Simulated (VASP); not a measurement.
Runs of VASP 6.6.1 on Si3Sn. The structure is that of space group Fm-3m (No. 225), or close to it. The cells are those of the table. 

```tsv
task	cell	k mesh	gap on the mesh (eV)	pressure (GPa)
relaxation of cell and atoms	relaxed from a = 4.845 Å, angles 60.0°, 4 atoms	4 × 4 × 4	none	-0.2
single point	a = 4.666 Å, angles 60.0°, 4 atoms	12 × 12 × 12	none	0.1
single point	a = 4.669 Å, angles 60.0°, 4 atoms	4 × 4 × 4	none	(a)
single point	a = 4.845 Å, angles 60.0°, 4 atoms	4 × 4 × 4	none	-6.6
```

Alike in all rows: level r2SCAN; potentials or basis VASP PAW PBE potentials, release 64 (Si, Sn_d); no spin polarisation; cutoff (eV) 550; smearing gaussian 0.1 eV.

Problem. Fill in the values left out.

Solution. (a) 0.0.

Caveats: some runs use coarse meshes; the PAW data sets were made with another functional, which shifts forces and pressure a little; spin-orbit coupling is left out, which moves the levels of the heavy elements.

A k mesh can miss the band edges, and the runs leave out spin-orbit coupling on Sn.

A gap of «none» marks levels without a gap at the run's occupations.

Wall time of the runs with 4 atoms in the input: r2SCAN single point (3 runs), 38 s to 5.2 min each; r2SCAN cell relaxation, 3.6 min. They ran on one MPI rank of AMD EPYC 9R45 (Zen 5). Launch command: `mpirun -np 1 vasp_std > vasp.out`. This isn't a like-for-like benchmark. The hosts were shared with other jobs, which can slow a run.
